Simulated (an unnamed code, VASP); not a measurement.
BP: VASP beside the unnamed code

```
B P
1.0
     0.00000    2.26537    2.26537
     2.26537    0.00000    2.26537
     2.26537    2.26537    0.00000
B P
1 1
Direct
  0.00000 0.00000 0.00000
  0.25000 0.25000 0.25000
```

Alike in both runs: functional r2SCAN; dispersion rVV10; k mesh 10 × 10 × 10; occupations gaussian, width 0.02 eV; no spin polarisation.

The unnamed code relaxed the structure, and its values are those at the end. VASP's run is a single point on that final structure, the one shown.

|  | VASP | unnamed code |
| --- | --- | --- |
| version | VASP 6.6.1 | unnamed code |
| potentials or method | VASP PAW PBE potentials, release 64 (B, P) | scalar-relativistic, plane waves, PAW |
| plane-wave cutoff (eV) | 550 | 500 |
| valence electrons in the cell | 8 | 8 |

|  | VASP | unnamed code | unnamed code less VASP |
| --- | --- | --- | --- |
| gap on the k mesh at the Fermi level (eV) | 1.41 | 1.38 | -0.029 |
| least direct gap on the mesh (eV) | 3.64 | 3.60 | -0.040 |
| pressure (GPa) | -0.4 | 0.0 | +0.46 |

VASP's potentials were made for PBE, not for r2SCAN.

Cost of the runs:

- unnamed code: 5.1 s of wall time on 2 threads of an Intel Xeon 6975P-C (Granite Rapids), started by `dft run input.yaml --threads 2 --pin off --max-ram 5120MiB --backend cpu --events-out ev --progress --plain --runs-dir out`.

Each time is that of a single run on a shared host, so it is rough. The unnamed code's time covers its whole relaxation, of 4 steps. The unnamed code was a development build.
